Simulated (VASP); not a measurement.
Write the native input for VASP 6.6.1 that does the following.

```yaml
Task: single point
Functional: PBEsol
Potentials_or_basis: VASP PAW PBE potentials, release 64 (Cs_sv)
Cutoff: 500 eV
k_mesh: 10 × 10 × 10
Occupations: gaussian, width 0.1 eV
Spin: no spin polarisation
Dipole_correction: no
Further_INCAR_settings: ALGO = Normal; EDIFF = 1e-06; NBANDS = 10
```

The structure of Cs lies in POSCAR:

```
Cs
1.0
   -2.5648749363      2.5648749363      2.5648749363
    2.5648749363     -2.5648749363      2.5648749363
    2.5648749363      2.5648749363     -2.5648749363
Cs
1
Direct
    0.0000000000      0.0000000000      0.0000000000
```

One way to write it, as run:

INCAR

```
PREC = Accurate ; ENCUT = 500
EDIFF = 1E-6 ; ISMEAR = 0
SIGMA = 0.1 ; LREAL = F
LASPH = T ; NELM = 120
ALGO = Normal ; ISIF = 2
LWAVE = F ; LCHARG = F
GGA = PS ; NBANDS = 10
GGA_COMPAT = F
```

KPOINTS

```
regular mesh
0
Gamma
  10 10 10
```

Potentials or basis: VASP PAW PBE potentials, release 64 (Cs_sv).

Launch:

```console
$ cat potpaw_PBE.64/Cs_sv/POTCAR > POTCAR
$ mpirun -np 1 vasp_std > vasp.out
```

Results of the run:

| Property | Result |
| --- | --- |
| Pressure | 2.0 GPa |
| Band gap on the k mesh | zero (an odd number of electrons rules out a gap without spin polarisation) |

Caveat: the PAW data sets were made with another functional, which shifts forces and pressure a little; spin-orbit coupling is left out, which moves the levels of the heavy elements.

Wall time 13 s on 1 thread of Intel(R) Xeon(R) Processor (Emerald Rapids), on a shared host, peak memory 0.18 GiB.
